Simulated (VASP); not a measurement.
**N: vibrations by perturbation theory with PBE**

Crystal: N.

```
CELL_PARAMETERS angstrom
0.00000 2.09364 2.09364
2.09364 0.00000 2.09364
2.09364 2.09364 0.00000
ATOMIC_POSITIONS crystal
N 0.00000 0.00000 0.00000
N 0.25000 0.25000 0.25000
```

```
Program                : VASP 6.6.1
Task                   : vibrations by perturbation theory
Functional             : PBE
Potentials or basis    : VASP PAW PBE potentials, release 64 (N)
Cutoff                 : 600 eV
k mesh                 : 4 × 4 × 4
Occupations            : fermi-dirac, width 0.1 eV
Spin                   : no spin polarisation
Dipole correction      : no
Further INCAR settings : ALGO = Normal; EDIFF = 1e-08; NBANDS = 12; IBRION = 8; NSW = 1
```

```yaml
Highest_phonon_frequency_at_Γ: 0 cm⁻¹
Most_unstable_mode: 294i cm⁻¹
```

Phonon frequencies in cm⁻¹ (negative: imaginary):
```
              q point           frequencies
(0.000, 0.000, 0.000)  -294 -294 -294 0 0 0
```

Wall time 16 s on 1 thread of Intel(R) Xeon(R) Processor (Emerald Rapids), with other jobs on the host, peak memory 0.14 GiB.

Caveat: the k points lie up to 0.65 Å⁻¹ apart; the cell stands under pressure or tension, which shifts response properties; some modes are imaginary.
